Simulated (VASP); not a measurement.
# Al2O3 (P-6m2) in VASP: further runs

Al2O3 is run at these levels: BLYP+D4, RPBE+D3(BJ); tasks: relaxation of cell and atoms, single point.

All numbers are computed with VASP 6.6.1; they aren't measurements. Logs are shortened: lines on timing, memory, paths and dates and some standing lists are left out, and cuts for length are marked.

## Step 1: The cell of the first run

The structure is hexagonal, space group P-6m2 (No. 187). Conventional cell: a = 2.884 Å, b = 2.884 Å, c = 9.337 Å, α = 90.00°, β = 90.00°, γ = 120.00°. Within 2.4 Å of Al (site symmetry 3m) lie 6 O at 1.80 to 2.18 Å. Within 2.4 Å of O (site symmetry 3m) lie 3 Al at 1.80 Å. Within 2.9 Å of O (site symmetry -6m2) lie 6 Al at 2.18 Å and 12 O at 2.66 to 2.88 Å.

## Step 2: Relaxation of cell and atoms, BLYP+D4

File INCAR:

```
PREC = Accurate
ENCUT = 800
EDIFF = 1E-7
ISMEAR = -1
SIGMA = 0.05
LREAL = False
LASPH = True
NELM = 300
ALGO = All
ISIF = 3
LWAVE = False
LCHARG = False
GGA = B5
ALDAX = 1.0
AGGAX = 1.0
AGGAC = 1.0
ALDAC = 0.0
IVDW = 13
VDW_S6 = 1.0
VDW_S8 = 2.34076671
VDW_A1 = 0.44488865
VDW_A2 = 4.0933009
IBRION = 2
NSW = 60
EDIFFG = -0.01
GGA_COMPAT = False
NELMIN = 4
ISEARCH = 1
KPAR = 4
```

File KPOINTS:

```
regular mesh
0
Gamma
  11 11 3
```

File POSCAR:

```
Al2O3
1.0
    2.8843249483      0.0000000000      0.0000000000
   -1.4421624742      2.4978986780      0.0000000000
    0.0000000000      0.0000000000      9.3367544600
Al O
2 3
Direct
    0.0000000000      0.0000000000      0.8500076700
    0.0000000000      0.0000000000      0.1499923300
    0.3333333333      0.6666666667      0.7776830800
    0.6666666667      0.3333333333      0.0000000000
    0.3333333333      0.6666666667      0.2223169200
```

Potentials or basis: VASP PAW PBE potentials, release 64 (Al, O).

Command:

```bash
$ cat potpaw_PBE.64/Al/POTCAR potpaw_PBE.64/O/POTCAR > POTCAR
$ mpirun -np 4 vasp_std > vasp.out
```

OUTCAR:

```text
PREC = Accurate
   ENCUT = 800
   EDIFF = 1E-7
   ISMEAR = -1
   LREAL = False
   LASPH = True
   NELM = 300
   ISIF = 3
   GGA = B5
   IVDW = 13
   IBRION = 2
   NSW = 60
   EDIFFG = -0.01
   NELMIN = 4

 ion  position               nearest neighbor table
   1  0.000  0.000  0.850-   3 1.80   3 1.80   3 1.80   4 2.18   4 2.18   4 2.18   2 2.80
   2  0.000  0.000  0.150-   5 1.80   5 1.80   5 1.80   4 2.18   4 2.18   4 2.18   1 2.80
   3  0.333  0.667  0.778-   1 1.80   1 1.80   1 1.80
   4  0.667  0.333  0.000-   1 2.18   2 2.18   1 2.18   2 2.18   1 2.18   2 2.18
   5  0.333  0.667  0.222-   2 1.80   2 1.80   2 1.80

  LATTYP: Found a hexagonal cell.
 ALAT       =     2.8843249483
 C/A-ratio  =     3.2370674689

  Lattice vectors:

 A1 = (   2.8843249483,   0.0000000000,   0.0000000000)
 A2 = (  -1.4421624742,   2.4978986780,   0.0000000000)
 A3 = (   0.0000000000,   0.0000000000,   9.3367544600)

Analysis of symmetry for initial positions (statically):
=====================================================================
 Subroutine PRICEL returns:
 Original cell was already a primitive cell.

 Routine SETGRP: Setting up the symmetry group for a
 hexagonal supercell.

 Subroutine GETGRP returns: Found 12 space group operations
 (whereof 12 operations were pure point group operations)
 out of a pool of 24 trial point group operations.

The static configuration has the point symmetry D_3h.

Analysis of symmetry for dynamics (positions and initial velocities):
=====================================================================
 Subroutine PRICEL returns:
 Original cell was already a primitive cell.

 Routine SETGRP: Setting up the symmetry group for a
 hexagonal supercell.

 Subroutine GETGRP returns: Found 12 space group operations
 (whereof 12 operations were pure point group operations)
 out of a pool of 24 trial point group operations.

The dynamic configuration has the point symmetry D_3h.

 Subroutine INISYM returns: Found 12 space group operations
 (whereof 12 operations are pure point group operations),
 and found     1 'primitive' translations

----------------------------------------------------------------------------------------

                                     Primitive cell

  volume of cell :      67.2690

  direct lattice vectors                    reciprocal lattice vectors
     2.884324948  0.000000000  0.000000000     0.346701574  0.200168247  0.000000000
    -1.442162474  2.497898678  0.000000000     0.000000000  0.400336494  0.000000000
     0.000000000  0.000000000  9.336754460     0.000000000  0.000000000  0.107103598

  length of vectors
     2.884324948  2.884324948  9.336754460     0.400336494  0.400336494  0.107103598

  position of ions in fractional coordinates (direct lattice)
     0.000000000  0.000000000  0.850007670
     0.000000000  0.000000000  0.149992330
     0.333333333  0.666666667  0.777683080
     0.666666667  0.333333333  0.000000000
     0.333333333  0.666666667  0.222316920

  ion indices of the primitive-cell ions
   primitive index   ion index
                 1           1
                 2           2
                 3           3
                 4           4
                 5           5

----------------------------------------------------------------------------------------

 KPOINTS: regular mesh

Automatic generation of k-mesh.
 Grid dimensions read from file:
 generate k-points for:   11   11    3

 Generating k-lattice:

  Cartesian coordinates                     Fractional coordinates (reciprocal lattice)
     0.031518325  0.018197113  0.000000000     0.090909091  0.000000000  0.000000000
     0.000000000  0.036394227  0.000000000     0.000000000  0.090909091  0.000000000
     0.000000000  0.000000000  0.035701199     0.000000000  0.000000000  0.333333333

  Length of vectors
     0.036394227  0.036394227  0.035701199

  Shift w.r.t. Gamma in fractional coordinates (k-lattice)
     0.000000000  0.000000000  0.000000000

 Subroutine IBZKPT returns following result:
 ===========================================

 Found     32 irreducible k-points:

 Following reciprocal coordinates:
            Coordinates               Weight
  0.000000  0.000000  0.000000      1.000000
  0.090909 -0.000000  0.000000      6.000000
  0.181818 -0.000000  0.000000      6.000000
  0.272727  0.000000  0.000000      6.000000
  0.363636  0.000000  0.000000      6.000000
  0.454545 -0.000000  0.000000      6.000000
[... 16 lines left out ...]
  0.090909  0.090909  0.333333     12.000000
  0.181818  0.090909  0.333333     24.000000
 [... further k-points ...]
   k-points           NKPTS =     32   k-points in BZ     NKDIM =     32   number of bands    NBANDS=     16
   number of dos      NEDOS =    301   number of ions     NIONS =      5
   total plane-waves  NPLWV =  70560
   dimension x,y,z NGX =    28 NGY =   28 NGZ =   90
   dimension x,y,z NGXF=    56 NGYF=   56 NGZF=  180
   ions per type =               2   3
   NGX,Y,Z   is equivalent  to a cutoff of  16.14, 16.14, 16.02 a.u.
   NGXF,Y,Z  is equivalent  to a cutoff of  32.28, 32.28, 32.05 a.u.
 SYSTEM =  unknown system
   PREC   = accura    normal or accurate (medium, high low for compatibility)
   ISTART =      0    job   : 0-new  1-cont  2-samecut
   ICHARG =      2    charge: 1-file 2-atom 10-const
   ISPIN  =      1    spin polarized calculation?
   LNONCOLLINEAR =      F non collinear calculations
   LSORBIT =      F    spin-orbit coupling
   LASPH  =      T    aspherical Exc in radial PAW
   ENCUT  =  800.0 eV  58.80 Ry    7.67 a.u.   6.65  6.65 21.53*2*pi/ulx,y,z
   NELM   =    300;   NELMIN=  4; NELMDL= -5     # of ELM steps
   EDIFF  = 0.1E-06   stopping-criterion for ELM
   LREAL  =      F    real-space projection
   EDIFFG = -.1E-01   stopping-criterion for IOM
   NSW    =     60    number of steps for IOM
   IBRION =      2    ionic relax: 0-MD 1-quasi-New 2-CG
   NFREE  =      1    steps in history (QN), initial steepest desc. (CG)
   ISIF   =      3    stress and relaxation
   ISYM   =      2    0-nonsym 1-usesym 2-fastsym
   POTIM  = 0.5000    time-step for ionic-motion
   TEBEG  =    0.0;   TEEND  =   0.0 temperature during run
   PSTRESS=    0.0 pullay stress
   NELECT =      24.0000    total number of electrons
   NUPDOWN=      -1.0000    fix difference up-down
   EMIN   =  10.00;   EMAX   =-10.00  energy-range for DOS
   EFERMI =   0.00;   METHOD = LEGACY
   ISMEAR =    -1;   SIGMA  =   0.05  broadening in eV -4-tet -1-fermi 0-gaus
   EFERMI_NEDOS =   21; number of points for ismear=-14 and -15
   IALGO  =     58    algorithm
   IMIX   =      4    mixing-type and parameters
     AMIX     =   0.40;   BMIX     =  1.00
     AMIX_MAG =   1.60;   BMIX_MAG =  1.00
  volume/ion in A,a.u.               =      13.45        90.79
  Fermi-wavevector in a.u.,A,eV,Ry     =   1.161111  2.194181 18.343074  1.348178
  Thomas-Fermi vector in A             =   2.297686
   LORBIT       =      0    0 simple, 1 ext, 2 COOP (PROOUT), +10 PAW based schemes
   GGA     = B5    functional components
   LHFCALC =     F    Hartree Fock is set to
   AEXX    =    0.0000 exact exchange contribution
   IVDW    =    13    specifies the selected vdW correction
   LEPSILON=     F    determine dielectric tensor
   LRPA    =     F    only Hartree local field effects (RPA)
 conjugate gradient relaxation of ions
 non-spin polarized calculation
  energy-cutoff  :      800.00
  volume of cell :       67.27
 maximum number of plane-waves:      3523
 NGX is ok and might be reduce to    28

--------------------------------------- Ionic step        1  -------------------------------------------

 number of electron      23.9999996 magnetization

 Free energy of the ion-electron system (eV)
  ---------------------------------------------------
  ext. energy  EPLUGINS =         0.00000000
  ---------------------------------------------------
  free energy    TOTEN  =       -34.71750319 eV

  energy without entropy =      -34.71750319  energy(sigma->0) =      -34.71750319

------------------------ aborting loop because EDIFF is reached ----------------------------------------

  DFT-D4 for vdW energy calculation

  Edisp (eV):   -1.91864
[... 114 lines left out ...]
  FREE ENERGIE OF THE ION-ELECTRON SYSTEM (eV)
  ---------------------------------------------------
  free  energy   TOTEN  =       -36.6400614825 eV

  energy  without entropy=      -36.6400614824  energy(sigma->0) =      -36.64006148

 E-fermi :   5.4688     XC(G=0):  -9.9937

 val. band max:        4.3759085681   @ k =   0.0909   0.0909   0.0000
 cond. band min:       8.9910914889   @ k =   0.0000   0.0000   0.0000
 fundamental gap:      4.6151829208
 Fermi energy:         5.4688222659

 k-point     1 :       0.0000    0.0000    0.0000
  band No.  band energies     occupation
      1     -14.5633      2.00000
      2     -13.5168      2.00000
      3     -12.3551      2.00000
      4      -0.6510      2.00000
      5       1.5775      2.00000
      6       2.5477      2.00000
[... 433 lines left out ...]
      3     -12.1137      2.00000
      4      -0.6716      2.00000
      5       0.3997      2.00000
      6       0.9789      2.00000
[... 8 lines left out ...]
     15      14.4172      0.00000
     16      15.7089      0.00000

 [... further k-points ...]

[... ionic steps 4 to 37 ...]

--------------------------------------- Ionic step       38  -------------------------------------------

 number of electron      23.9999998 magnetization

------------------------ aborting loop because EDIFF is reached ----------------------------------------
[... 81 lines left out ...]
--------------------------------------- Ionic step       40  -------------------------------------------

 number of electron      23.9999998 magnetization

 Free energy of the ion-electron system (eV)
  ---------------------------------------------------
  ext. energy  EPLUGINS =         0.00000000
  ---------------------------------------------------
  free energy    TOTEN  =       -34.60718559 eV

  energy without entropy =      -34.60718559  energy(sigma->0) =      -34.60718559

 E-fermi :   5.6031     XC(G=0): -10.0716

 val. band max:        4.5455790749   @ k =   0.0909   0.0909   0.0000
 cond. band min:       9.1840181571   @ k =   0.0000   0.0000   0.0000
 fundamental gap:      4.6384390822
 Fermi energy:         5.6031133383

 k-point     1 :       0.0000    0.0000    0.0000
  band No.  band energies     occupation
      1     -14.4689      2.00000
      2     -13.3780      2.00000
      3     -12.2503      2.00000
      4      -0.5455      2.00000
      5       1.6808      2.00000
      6       2.7019      2.00000
[... 433 lines left out ...]
      3     -11.9956      2.00000
      4      -0.5652      2.00000
      5       0.5167      2.00000
      6       1.1236      2.00000
[... 8 lines left out ...]
     15      14.6408      0.00000
     16      15.9188      0.00000

 [... further k-points ...]

------------------------ aborting loop because EDIFF is reached ----------------------------------------

  DFT-D4 for vdW energy calculation

  Edisp (eV):   -2.20857
[... 28 lines left out ...]
  FREE ENERGIE OF THE ION-ELECTRON SYSTEM (eV)
  ---------------------------------------------------
  free  energy   TOTEN  =       -36.8157507655 eV

  energy  without entropy=      -36.8157507654  energy(sigma->0) =      -36.81575077

 reached required accuracy - stopping structural energy minimisation
```

Run time: 77 min. Hardware: 4 MPI ranks of AMD EPYC 7R43 (Zen 3), shared host; peak memory 0.29 GiB.

Results:

| Item | Value |
| --- | --- |
| Free energy | -36.8158 eV |
| Relaxed volume | 10.12 Å³/atom |
| Relaxed cell | a = 2.873 Å, b = 2.873 Å, c = 7.077 Å, α = 90.00°, β = 90.00°, γ = 120.00° |
| Space group after relaxing (to 0.1 Å) | P-6m2 (No. 187) |
| Energy gained by relaxing | 35.9 meV/atom |
| Ionic steps | 40 |
| Pressure after relaxing | 0.0 GPa |
| Largest force after relaxing | 0.005 eV/Å |
| Band gap on the k mesh | 4.64 eV (least direct gap 4.74 eV) |
| Dispersion energy per atom | -0.442 eV |

Forces on the atoms (eV/Å):
```
Al   0.000  0.000  0.005
Al   0.000  0.000 -0.005
O    0.000  0.000 -0.004
O    0.000  0.000  0.000
O    0.000  0.000  0.004
```

Step by step:
```tsv
step	energy change (eV)	largest force (eV/Å)	pressure (GPa)	volume (Å³)
1	0.0000	0.1715	-1.62	67.27
2	0.0021	0.3014	1.81	65.95
3	-0.0039	0.0533	-0.12	66.67
4	-0.0045	0.0682	0.02	66.49
5	-0.0045	0.0553	0.00	66.51
6	-0.0048	0.0433	-0.03	66.46
7	-0.0056	0.0885	-0.12	66.33
8	-0.0057	0.1786	-0.30	66.05
9	-0.0058	0.1352	-0.21	66.18
10	-0.0059	0.1347	-0.22	66.16
11	-0.0063	0.1332	-0.24	66.10
12	-0.0069	0.1309	-0.27	65.98
13	-0.0083	0.1265	-0.34	65.73
14	-0.0110	0.1192	-0.46	65.25
15	-0.0166	0.1075	-0.70	64.26
16	-0.0287	0.1168	-1.10	62.29
17	-0.0570	0.3543	-1.56	58.31
18	-0.0188	1.0550	0.58	50.19
19	-0.0520	0.8506	-0.19	53.48
20	-0.0347	1.0187	0.38	51.35
21	-0.0255	1.0530	0.58	50.86
22	-0.0178	1.0745	0.73	50.55
23	-0.1287	0.5678	1.32	50.67
24	-0.1538	0.6778	2.01	50.74
25	-0.1763	0.1628	-0.51	51.18
26	-0.1772	0.0526	-1.09	51.28
27	-0.1784	0.0303	-0.40	51.07
28	-0.1786	0.0248	0.00	50.95
29	-0.1786	0.0262	-0.05	50.97
30	-0.1787	0.0232	-0.05	50.95
31	-0.1789	0.0409	-0.05	50.89
32	-0.1791	0.0756	-0.06	50.77
33	-0.1792	0.0680	-0.04	50.76
34	-0.1793	0.0453	0.02	50.72
35	-0.1795	0.0343	0.14	50.64
36	-0.1795	0.0411	0.18	50.61
37	-0.1795	0.0302	0.10	50.61
38	-0.1796	0.0225	0.05	50.61
39	-0.1796	0.0122	-0.06	50.60
40	-0.1796	0.0047	-0.04	50.59
```

Final structure:
```xyz
5
Lattice="2.8731 0.0000 0.0000 -1.4366 2.4882 0.0000 0.0000 0.0000 7.0772" Properties=species:S:1:pos:R:3 pbc="T T T"
Al    0.0000    0.0000    5.6826
Al    0.0000    0.0000    1.3947
O     0.0000    1.6588    5.0162
O     1.4366    0.8294    0.0000
O     0.0000    1.6588    2.0610
```

Caveat: the volume moved by over 15 % at a fixed basis, so the end points are rough; the PAW data sets were made with another functional, which shifts forces and pressure a little. A k mesh can miss the band edges.

(Continued in part 2 of 2.)
